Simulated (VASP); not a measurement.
Here is a VASP 6.6.1 calculation.

Contents of INCAR:

```
PREC = Accurate
ENCUT = 500
EDIFF = 1E-6
ISMEAR = 0
SIGMA = 0.15
LREAL = F
LASPH = T
NELM = 120
ALGO = Normal
ISIF = 2
LWAVE = F
LCHARG = F
GGA = PE
NBANDS = 20
GGA_COMPAT = F
```

File KPOINTS:

```
Automatic mesh
0
Gamma
  12 12 10
```

File POSCAR:

```
Ga
1.0
    1.4039707697     -4.0297821375     -0.0121204658
    1.4039707697      4.0297821375     -0.0121204658
   -0.1484140779      0.0000000000      3.3874657873
Ga
2
Direct
    0.8678148646      0.1365692951      0.2554285514
    0.1321851354      0.8634307049      0.7445714486
```

Potentials or basis: VASP PAW PBE potentials, release 64 (Ga_d).

Command:

```console
$ cat potpaw_PBE.64/Ga_d/POTCAR > POTCAR
$ mpirun -np 1 vasp_std > vasp.out
```

(1) Estimate the band gap on the k mesh.

(2) Estimate the largest force.

## Answers

(1) zero (bands 13 and 14 overlap by 7.77 eV).

(2) 0.058 eV/Å.

Caveat: the cell differs from its parent crystal (atoms moved at random).

Cost: the PBE single point behind this (2 atoms in its input) took 7 min (wall time) on one MPI rank of virtual AMD Turin. The host was shared with other jobs.
